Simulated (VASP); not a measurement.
# ZnS (R3m) in VASP: further runs

Runs on ZnS. Level: PBE. Tasks: single point.

Everything below comes from runs of VASP 6.6.1. Logs are shortened: lines on timing, memory, paths and dates and some standing lists are left out, and cuts for length are marked.

## (1) The cell of the first run

Symmetry: R3m, No. 160, trigonal system. Conventional cell: a = 3.868 Å, b = 3.868 Å, c = 9.404 Å, α = 90.00°, β = 90.00°, γ = 120.00°. Within 3.1 Å of Zn (site symmetry 3m) lie 4 S at 2.36 Å. Within 3.1 Å of S (site symmetry 3m) lie 4 Zn at 2.36 Å.

## (2) Single point, PBE

The input, INCAR:

```
SYSTEM = ZnS
PREC = Accurate
ENCUT = 500
EDIFF = 1E-6
ISMEAR = 0
SIGMA = 0.02
LREAL = .FALSE.
LASPH = .TRUE.
NELM = 120
ALGO = Normal
ISIF = 2
LWAVE = .FALSE.
LCHARG = .TRUE.
GGA = PE
LELF = .TRUE.
LVHAR = .TRUE.
NBANDS = 16
GGA_COMPAT = .FALSE.
```

The input, KPOINTS:

```
regular mesh
0
G
  9 9 9
  0 0 0
```

The input, POSCAR:

```
ZnS
1.0
    3.8679403874      0.0000000000      0.0000000000
   -1.9339701937      3.3497346358      0.0000000000
    0.0000000000      2.2331564239      3.1347821807
Zn S
1 1
Direct
    0.0003200946      0.0006401892     -0.0009602838
    0.7496799054      0.4993598108      0.7509602838
```

Potentials or basis: VASP PAW PBE potentials, release 64 (Zn, S).

Command:

```
cat potpaw_PBE.64/Zn/POTCAR potpaw_PBE.64/S/POTCAR > POTCAR
mpirun -np 1 vasp_std > vasp.out
```

OUTCAR:

```text
SYSTEM = ZnS
   PREC = Accurate
   ENCUT = 500
   EDIFF = 1E-6
   ISMEAR = 0
   LREAL = .FALSE.
   LASPH = .TRUE.
   NELM = 120
   ISIF = 2
   GGA = PE

 ion  position               nearest neighbor table
   1  0.000  0.001  0.999-   2 2.36   2 2.36   2 2.36   2 2.36
   2  0.750  0.499  0.751-   1 2.36   1 2.36   1 2.36   1 2.36

  LATTYP: Found a trigonal (rhomboedric) cell.
 ALAT       =     3.8488760611
 COS(alpha) =     0.4950345137

  Lattice vectors:

 A1 = (  -1.9339701937,  -1.1165782119,   3.1347821807)
 A2 = (   1.9339701937,  -1.1165782119,   3.1347821807)
 A3 = (   0.0000000000,   2.2331564239,   3.1347821807)

Analysis of symmetry for initial positions (statically):
=====================================================================
 Subroutine PRICEL returns:
 Original cell was already a primitive cell.

 Routine SETGRP: Setting up the symmetry group for a
 trigonal (rhombohedral) supercell.

 Subroutine GETGRP returns: Found  6 space group operations
 (whereof  6 operations were pure point group operations)
 out of a pool of 12 trial point group operations.

The static configuration has the point symmetry C_3v.

Analysis of symmetry for dynamics (positions and initial velocities):
=====================================================================
 Subroutine PRICEL returns:
 Original cell was already a primitive cell.

 Routine SETGRP: Setting up the symmetry group for a
 trigonal (rhombohedral) supercell.

 Subroutine GETGRP returns: Found  6 space group operations
 (whereof  6 operations were pure point group operations)
 out of a pool of 12 trial point group operations.

The dynamic configuration has the point symmetry C_3v.

 Subroutine INISYM returns: Found  6 space group operations
 (whereof  6 operations are pure point group operations),
 and found     1 'primitive' translations

----------------------------------------------------------------------------------------

                                     Primitive cell

  volume of cell :      40.6160

  direct lattice vectors                    reciprocal lattice vectors
     3.867940387  0.000000000  0.000000000     0.258535525  0.149265555 -0.106333810
    -1.933970194  3.349734636  0.000000000     0.000000000  0.298531110 -0.212667620
     0.000000000  2.233156424  3.134782181     0.000000000  0.000000000  0.319001431

  length of vectors
     3.867940387  3.867940387  3.848876061     0.316903302  0.366535592  0.319001431

  position of ions in fractional coordinates (direct lattice)
     0.000320095  0.000640189  0.999039716
     0.749679905  0.499359811  0.750960284

  ion indices of the primitive-cell ions
   primitive index   ion index
                 1           1
                 2           2

----------------------------------------------------------------------------------------

 KPOINTS: regular mesh

Automatic generation of k-mesh.
 Grid dimensions read from file:
 generate k-points for:    9    9    9

 Generating k-lattice:

  Cartesian coordinates                     Fractional coordinates (reciprocal lattice)
     0.028726169  0.016585062 -0.011814868     0.111111111 -0.000000000 -0.000000000
     0.000000000  0.033170123 -0.023629736     0.000000000  0.111111111 -0.000000000
     0.000000000  0.000000000  0.035444603     0.000000000  0.000000000  0.111111111

  Length of vectors
     0.035211478  0.040726177  0.035444603

  Shift w.r.t. Gamma in fractional coordinates (k-lattice)
     0.000000000  0.000000000  0.000000000

 Subroutine IBZKPT returns following result:
 ===========================================

 Found     85 irreducible k-points:

 Following reciprocal coordinates:
            Coordinates               Weight
  0.000000  0.000000  0.000000      1.000000
  0.111111 -0.000000  0.000000      6.000000
  0.222222 -0.000000  0.000000      6.000000
  0.333333 -0.000000  0.000000      6.000000
  0.444444 -0.000000  0.000000      6.000000
  0.000000  0.111111  0.000000      6.000000
[... 16 lines left out ...]
  0.333333  0.333333  0.000000      6.000000
  0.000000  0.444444  0.000000      6.000000
 [... further k-points ...]
   k-points           NKPTS =     85   k-points in BZ     NKDIM =     85   number of bands    NBANDS=     16
   number of dos      NEDOS =    301   number of ions     NIONS =      2
   total plane-waves  NPLWV =  21952
   dimension x,y,z NGX =    28 NGY =   28 NGZ =   28
   dimension x,y,z NGXF=    56 NGYF=   56 NGZF=   56
   ions per type =               1   1
   NGX,Y,Z   is equivalent  to a cutoff of  12.03, 12.03, 12.09 a.u.
   NGXF,Y,Z  is equivalent  to a cutoff of  24.07, 24.07, 24.19 a.u.
 SYSTEM =  ZnS
   PREC   = accura    normal or accurate (medium, high low for compatibility)
   ISTART =      0    job   : 0-new  1-cont  2-samecut
   ICHARG =      2    charge: 1-file 2-atom 10-const
   ISPIN  =      1    spin polarized calculation?
   LNONCOLLINEAR =      F non collinear calculations
   LSORBIT =      F    spin-orbit coupling
   LASPH  =      T    aspherical Exc in radial PAW
   ENCUT  =  500.0 eV  36.75 Ry    6.06 a.u.   7.05  7.05  7.02*2*pi/ulx,y,z
   NELM   =    120;   NELMIN=  2; NELMDL= -5     # of ELM steps
   EDIFF  = 0.1E-05   stopping-criterion for ELM
   LREAL  =      F    real-space projection
   EDIFFG = 0.1E-04   stopping-criterion for IOM
   NSW    =      0    number of steps for IOM
   IBRION =     -1    ionic relax: 0-MD 1-quasi-New 2-CG
   NFREE  =      0    steps in history (QN), initial steepest desc. (CG)
   ISIF   =      2    stress and relaxation
   ISYM   =      2    0-nonsym 1-usesym 2-fastsym
   POTIM  = 0.5000    time-step for ionic-motion
   TEBEG  =    0.0;   TEEND  =   0.0 temperature during run
   PSTRESS=    0.0 pullay stress
   NELECT =      18.0000    total number of electrons
   NUPDOWN=      -1.0000    fix difference up-down
   EMIN   =  10.00;   EMAX   =-10.00  energy-range for DOS
   EFERMI =   0.00;   METHOD = LEGACY
   ISMEAR =     0;   SIGMA  =   0.02  broadening in eV -4-tet -1-fermi 0-gaus
   EFERMI_NEDOS =   21; number of points for ismear=-14 and -15
   IALGO  =     38    algorithm
   IMIX   =      4    mixing-type and parameters
     AMIX     =   0.40;   BMIX     =  1.00
     AMIX_MAG =   1.60;   BMIX_MAG =  1.00
  volume/ion in A,a.u.               =      20.31       137.05
  Fermi-wavevector in a.u.,A,eV,Ry     =   1.248149  2.358660 21.196194  1.557876
  Thomas-Fermi vector in A             =   2.382249
   LORBIT       =      0    0 simple, 1 ext, 2 COOP (PROOUT), +10 PAW based schemes
   GGA     = PE    functional components
   LHFCALC =     F    Hartree Fock is set to
   AEXX    =    0.0000 exact exchange contribution
   IVDW    =     0    specifies the selected vdW correction
   LEPSILON=     F    determine dielectric tensor
   LRPA    =     F    only Hartree local field effects (RPA)
 non-spin polarized calculation
 Gauss-broadening in eV      SIGMA  =   0.02
  energy-cutoff  :      500.00
  volume of cell :       40.62
 maximum number of plane-waves:      1043
   NGX = 15   NGY = 15   NGZ = 13

 number of electron      17.9999987 magnetization

 Free energy of the ion-electron system (eV)
  ---------------------------------------------------
  ext. energy  EPLUGINS =         0.00000000
  ---------------------------------------------------
  free energy    TOTEN  =        -6.85174131 eV

  energy without entropy =       -6.85174131  energy(sigma->0) =       -6.85174131

 E-fermi :   1.9630     XC(G=0):  -9.4944

 val. band max:        1.8632605367   @ k =   0.0000   0.0000   0.0000
 cond. band min:       3.8274425686   @ k =   0.0000   0.0000   0.0000
 fundamental gap:      1.9641820319
 Fermi energy:         1.9630431953

 k-point     1 :       0.0000    0.0000    0.0000
  band No.  band energies     occupation
      1     -11.1014      2.00000
      2      -4.3883      2.00000
      3      -4.3883      2.00000
      4      -4.3866      2.00000
      5      -3.9235      2.00000
      6      -3.9235      2.00000
[... 8 lines left out ...]
     15      13.5693      0.00000
     16      13.5693      0.00000

 k-point     2 :       0.1111   -0.0000    0.0000
  band No.  band energies     occupation
      1     -11.0136      2.00000
      2      -4.3858      2.00000
      3      -4.3724      2.00000
      4      -4.3711      2.00000
      5      -3.9249      2.00000
      6      -3.9246      2.00000
[... 8 lines left out ...]
     15      13.0848      0.00000
     16      14.2340      0.00000

 k-point     3 :       0.2222   -0.0000    0.0000
  band No.  band energies     occupation
      1     -10.7773      2.00000
      2      -4.3528      2.00000
      3      -4.3351      2.00000
      4      -4.3342      2.00000
      5      -3.9241      2.00000
      6      -3.9231      2.00000
[... 8 lines left out ...]
     15      12.7637      0.00000
     16      14.1458      0.00000

 k-point     4 :       0.3333   -0.0000    0.0000
  band No.  band energies     occupation
      1     -10.4789      2.00000
      2      -4.2997      2.00000
      3      -4.2995      2.00000
      4      -4.2148      2.00000
      5      -3.9134      2.00000
      6      -3.9115      2.00000
[... 8 lines left out ...]
     15      13.4333      0.00000
     16      13.6386      0.00000
[... 324 lines left out ...]
 k-point    22 :       0.2222    0.3333    0.0000
  band No.  band energies     occupation
      1      -9.9790      2.00000
      2      -4.3083      2.00000
      3      -4.1267      2.00000
      4      -4.0441      2.00000
      5      -3.8823      2.00000
      6      -3.6540      2.00000
[... 8 lines left out ...]
     15      14.8089      0.00000
     16      16.8764      0.00000

 k-point    23 :       0.3333    0.3333    0.0000
  band No.  band energies     occupation
      1     -10.0104      2.00000
      2      -4.2774      2.00000
      3      -4.1623      2.00000
      4      -3.9770      2.00000
      5      -3.9086      2.00000
      6      -3.6572      2.00000
[... 8 lines left out ...]
     15      13.5127      0.00000
     16      18.1412      0.00000

 k-point    24 :       0.0000    0.4444    0.0000
  band No.  band energies     occupation
      1      -9.9751      2.00000
      2      -4.3930      2.00000
      3      -4.0825      2.00000
      4      -4.0783      2.00000
      5      -3.8559      2.00000
      6      -3.7717      2.00000
[... 8 lines left out ...]
     15      15.4200      0.00000
     16      16.7408      0.00000

 [... further k-points ...]
[... 5 lines left out ...]
  --------------------------------------------------------------------------------------
  -------------------------------------------------------------------------------------
  Total       -0.1502842     -0.1502842      0.0353030      0.0000000      0.0000000      0.0000000
  in kB       -5.9282468     -5.9282468      1.3925935      0.0000000      0.0000000      0.0000000
  external PRESSURE =      -3.4879667 kB  Pullay stress =       0.0000000 kB

 VOLUME and BASIS-vectors are now :
 -----------------------------------------------------------------------------
  energy-cutoff  :      500.00
  volume of cell :       40.62
      direct lattice vectors                 reciprocal lattice vectors
     3.867940387  0.000000000  0.000000000     0.258535525  0.149265555 -0.106333810
    -1.933970194  3.349734636  0.000000000     0.000000000  0.298531110 -0.212667620
     0.000000000  2.233156424  3.134782181     0.000000000  0.000000000  0.319001431

 POSITION                                       TOTAL-FORCE (eV/Angst)
 -----------------------------------------------------------------------------------
      0.00000      2.23316      3.13177        -0.000000     -0.000000     -0.009547
      1.93397      3.34973      2.35410         0.000000      0.000000      0.009547
 -----------------------------------------------------------------------------------
    total drift:                                0.000001     -0.000000     -0.000449

  FREE ENERGIE OF THE ION-ELECTRON SYSTEM (eV)
  ---------------------------------------------------
  free  energy   TOTEN  =        -6.8517413149 eV

  energy  without entropy=       -6.8517413149  energy(sigma->0) =       -6.85174131
```

It took 35 s on 1 thread of Intel Xeon (Emerald Rapids), shared host; peak memory 0.19 GiB.

Results:

```yaml
Free_energy: -6.8517 eV
Pressure: -0.3 GPa
Largest_force: 0.010 eV/Å
Band_gap_on_the_k_mesh: 1.96 eV
```

Forces on the atoms (eV/Å):
```
Zn   0.000  0.000 -0.010
S    0.000  0.000  0.010
```

Stress tensor (GPa, compression positive):
```
-0.59  0.00  0.00
 0.00 -0.59  0.00
 0.00  0.00  0.14
```

## (3) Single point, PBE

The input, INCAR:

```
ALGO = Normal
EDIFF = 1E-6
ENCUT = 500
GGA = PE
GGA_COMPAT = F
ISIF = 2
ISMEAR = 0
LASPH = T
LCHARG = F
LREAL = F
LWAVE = F
NBANDS = 16
NELM = 120
PREC = Accurate
SIGMA = 0.02
```

The input, KPOINTS:

```
k-points
0
Gamma
  9 9 9
```

POSCAR is that of step 2.

Potentials or basis: VASP PAW PBE potentials, release 64 (Zn, S).

Command:

```
cat potpaw_PBE.64/Zn/POTCAR potpaw_PBE.64/S/POTCAR > POTCAR
mpirun -np 1 vasp_std > vasp.out
```

OUTCAR:

```text
EDIFF = 1E-6
   ENCUT = 500
   GGA = PE
   ISIF = 2
   ISMEAR = 0
   LASPH = T
   LREAL = F
   NELM = 120
   PREC = Accurate

 ion  position               nearest neighbor table
   1  0.000  0.001  0.999-   2 2.36   2 2.36   2 2.36   2 2.36
   2  0.750  0.499  0.751-   1 2.36   1 2.36   1 2.36   1 2.36

  LATTYP: Found a trigonal (rhomboedric) cell.
 ALAT       =     3.8488760611
 COS(alpha) =     0.4950345137

  Lattice vectors:

 A1 = (  -1.9339701937,  -1.1165782119,   3.1347821807)
 A2 = (   1.9339701937,  -1.1165782119,   3.1347821807)
 A3 = (   0.0000000000,   2.2331564239,   3.1347821807)

Analysis of symmetry for initial positions (statically):
=====================================================================
 Subroutine PRICEL returns:
 Original cell was already a primitive cell.

 Routine SETGRP: Setting up the symmetry group for a
 trigonal (rhombohedral) supercell.

 Subroutine GETGRP returns: Found  6 space group operations
 (whereof  6 operations were pure point group operations)
 out of a pool of 12 trial point group operations.

[... 155 lines left out ...]
  ---------------------------------------------------
  ext. energy  EPLUGINS =         0.00000000
  ---------------------------------------------------
  free energy    TOTEN  =        -6.85174131 eV

  energy without entropy =       -6.85174131  energy(sigma->0) =       -6.85174131

 E-fermi :   1.9630     XC(G=0):  -9.4944

 val. band max:        1.8632605367   @ k =   0.0000   0.0000   0.0000
 cond. band min:       3.8274425686   @ k =   0.0000   0.0000   0.0000
 fundamental gap:      1.9641820319
 Fermi energy:         1.9630431953

 k-point     1 :       0.0000    0.0000    0.0000
  band No.  band energies     occupation
      1     -11.1014      2.00000
      2      -4.3883      2.00000
      3      -4.3883      2.00000
      4      -4.3866      2.00000
      5      -3.9235      2.00000
      6      -3.9235      2.00000
[... 433 lines left out ...]
      3      -4.0825      2.00000
      4      -4.0783      2.00000
      5      -3.8559      2.00000
      6      -3.7717      2.00000
[... 8 lines left out ...]
     15      15.4200      0.00000
     16      16.7408      0.00000

 [... further k-points ...]
[... 5 lines left out ...]
  --------------------------------------------------------------------------------------
  -------------------------------------------------------------------------------------
  Total       -0.1502842     -0.1502842      0.0353030      0.0000000      0.0000000      0.0000000
  in kB       -5.9282468     -5.9282468      1.3925935      0.0000000      0.0000000      0.0000000
  external PRESSURE =      -3.4879667 kB  Pullay stress =       0.0000000 kB

 VOLUME and BASIS-vectors are now :
 -----------------------------------------------------------------------------
  energy-cutoff  :      500.00
  volume of cell :       40.62
      direct lattice vectors                 reciprocal lattice vectors
     3.867940387  0.000000000  0.000000000     0.258535525  0.149265555 -0.106333810
    -1.933970194  3.349734636  0.000000000     0.000000000  0.298531110 -0.212667620
     0.000000000  2.233156424  3.134782181     0.000000000  0.000000000  0.319001431

 POSITION                                       TOTAL-FORCE (eV/Angst)
 -----------------------------------------------------------------------------------
      0.00000      2.23316      3.13177        -0.000000     -0.000000     -0.009547
      1.93397      3.34973      2.35410         0.000000      0.000000      0.009547
 -----------------------------------------------------------------------------------
    total drift:                                0.000001     -0.000000     -0.000449

  FREE ENERGIE OF THE ION-ELECTRON SYSTEM (eV)
  ---------------------------------------------------
  free  energy   TOTEN  =        -6.8517413149 eV

  energy  without entropy=       -6.8517413149  energy(sigma->0) =       -6.85174131
```

OSZICAR:

```text
N       E                     dE             d eps       ncg     rms          rms(c)
DAV:   1     0.872247956824E+02    0.87225E+02   -0.88066E+03  2728   0.130E+03
DAV:   2    -0.153893905734E+01   -0.88764E+02   -0.83027E+02  3088   0.253E+02
DAV:   3    -0.721870086946E+01   -0.56798E+01   -0.56551E+01  3448   0.629E+01
DAV:   4    -0.727830736754E+01   -0.59606E-01   -0.59592E-01  3296   0.668E+00
DAV:   5    -0.727901195693E+01   -0.70459E-03   -0.70457E-03  3512   0.702E-01    0.652E+00
DAV:   6    -0.687111911951E+01    0.40789E+00   -0.73476E-01  4144   0.295E+01    0.512E+00
DAV:   7    -0.685199502620E+01    0.19124E-01   -0.24326E-01  3392   0.436E+00    0.262E+00
DAV:   8    -0.685129171609E+01    0.70331E-03   -0.49152E-03  3376   0.763E-01    0.680E-01
DAV:   9    -0.685157276126E+01   -0.28105E-03   -0.11727E-03  3392   0.276E-01    0.104E-01
DAV:  10    -0.685174752534E+01   -0.17476E-03   -0.22062E-04  3456   0.148E-01    0.608E-02
DAV:  11    -0.685174039254E+01    0.71328E-05   -0.37296E-05  3064   0.960E-02    0.620E-03
DAV:  12    -0.685174131491E+01   -0.92237E-06   -0.43726E-06  3656   0.217E-02
   1 F= -.68517413E+01 E0= -.68517413E+01  d E =-.239612E-15
```

stdout:

```text
POSCAR found type information on POSCAR ZnS
 POSCAR found :  2 types and       2 ions
 scaLAPACK will be used
 LDA part: xc-table for (Slater+PW92), standard interpolation
 POSCAR, INCAR and KPOINTS ok, starting setup
 FFT: planning ... GRIDC
 FFT: planning ... GRID_SOFT
 FFT: planning ... GRID
 WAVECAR not read
 entering main loop
```

It took 34 s on 1 thread of Intel Xeon 8481C, shared host; peak memory 0.19 GiB.

Results:

```
Free energy            : -6.8517 eV
Pressure               : -0.3 GPa
Largest force          : 0.010 eV/Å
Band gap on the k mesh : 1.96 eV
```

Forces in eV/Å, atoms in the order of the input:
```
Zn   0.000  0.000 -0.010
S    0.000  0.000  0.010
```

## (4) Single point, PBE

This run uses another cell than the first one, of 20.23 Å³/atom.

The input, INCAR:

```
SYSTEM = ZnS
PREC = Accurate ; ENCUT = 500
EDIFF = 1E-6 ; ISMEAR = 0
SIGMA = 0.02 ; LREAL = .FALSE.
LASPH = .TRUE. ; NELM = 120
ALGO = Normal ; ISIF = 2
LWAVE = .FALSE. ; LCHARG = .FALSE.
GGA = PE ; NBANDS = 16
GGA_COMPAT = .FALSE.
```

The input, KPOINTS:

```
Automatic mesh
0
G
  9 9 9
  0 0 0
```

The input, POSCAR:

```
ZnS
1.0
    3.8679403874      0.0000000000      0.0000000000
   -1.9339701937      3.3497346358      0.0000000000
    0.0000000000      2.2331564239      3.1229757471
Zn S
1 1
Direct
    0.0000000000      0.0000000000      0.0000000000
    0.7500000000      0.5000000000      0.7500000000
```

Command:

```
cat potpaw_PBE.64/Zn/POTCAR potpaw_PBE.64/S/POTCAR > POTCAR
mpirun -np 1 vasp_std > vasp.out
```

Wall time 78 s (1 thread of Intel Xeon 8481C, shared host); peak memory 0.19 GiB.

Results (log left out):

```yaml
Free_energy: -6.8510 eV
Pressure: -0.1 GPa
Largest_force: 0.066 eV/Å
Band_gap_on_the_k_mesh: 1.98 eV
```

Forces in eV/Å, atoms in the order of the input:
```
Zn   0.000  0.000 -0.066
S    0.000  0.000  0.066
```

Stress tensor (GPa, compression positive):
```
-0.56  0.00  0.00
 0.00 -0.56  0.00
 0.00  0.00  0.88
```

Levels at points of the mesh, in eV from the valence-band top:
```tsv
k point	band 7	band 8	band 9	band 10	band 11	band 12
(0.00, 0.00, 0.00)	-0.04	-0.04	0.00	1.98	6.34	6.34
```
